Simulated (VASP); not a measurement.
The system is TiTe3Mo.

```xyz
5
Lattice="2.4574 -2.8240 0.0000 2.4574 2.8240 0.0000 0.0000 0.0000 9.8198" Properties=species:S:1:pos:R:3 pbc="T T T"
Ti    0.0000    0.0000    4.9099
Te    2.4574    0.0000    7.2218
Te    2.4574    0.0000    2.5980
Te    2.4574    0.0000    0.0000
Mo    0.0000    0.0000    0.0000
```

The cell was generated, and may not be a known phase.

| Quantity | Value |
| --- | --- |
| Program | VASP 6.6.1 |
| Task | relaxation of cell and atoms |
| Functional | PBE |
| Potentials or basis | VASP PAW PBE potentials, release 64 (Ti_sv, Te, Mo_sv) |
| Cutoff | 600 eV |
| k mesh | 6 × 6 × 2 |
| Occupations | gaussian, width 0.1 eV |
| Spin | no spin polarisation |

At the start: pressure 5.9 GPa; volume 27.26 Å³/atom.

How do energy, volume and symmetry change on relaxing?

Over 19 steps the energy falls by 870.8 meV/atom and the volume is 27.21 Å³/atom (-0.2 %); space group Cmmm (No. 65, to 0.1 Å) before, P4/mmm (No. 123, to 0.1 Å).

The path:
```tsv
step	energy change (eV)	largest force (eV/Å)	pressure (GPa)	volume (Å³)
1	0.0000	5.3205	5.92	136.29
2	-1.9905	2.1542	-6.30	156.12
3	-1.9997	2.1310	-6.44	156.80
4	-3.1346	2.0364	0.87	135.93
5	-3.1755	1.8461	4.39	130.57
6	-3.8249	1.0162	5.63	126.80
7	-3.8521	1.6709	9.89	121.18
8	-4.0353	0.4169	6.76	124.50
9	-4.0621	0.1715	7.68	123.16
10	-4.3145	0.0107	-1.74	136.63
11	-4.3432	0.0293	0.24	133.03
12	-4.3431	0.0272	0.14	133.23
13	-4.3475	0.0195	0.09	133.63
14	-4.3499	0.1045	0.07	134.39
15	-4.3501	0.0901	0.07	134.25
16	-4.3516	0.0874	0.06	134.59
17	-4.3527	0.0836	0.05	135.17
18	-4.3538	0.0470	-0.02	135.59
19	-4.3541	0.0054	-0.09	136.05
```

Final structure:
```
Ti Te Mo
1.0
     2.61439   -2.61469    0.00000
     2.61439    2.61469    0.00000
     0.00000    0.00000    9.95141
Ti Te Mo
1 3 1
Direct
  0.00000 0.00000 0.50000
  0.50000 0.50000 0.65387
  0.50000 0.50000 0.34613
  0.50000 0.50000 0.00000
  0.00000 0.00000 0.00000
```

Run time: the PBE cell relaxation behind this (5 atoms in its input) took 14 min on one MPI rank of AMD EPYC 9R45 (Zen 5). Command: `mpirun -np 1 vasp_std > vasp.out`. The host was shared, so the time is rough.
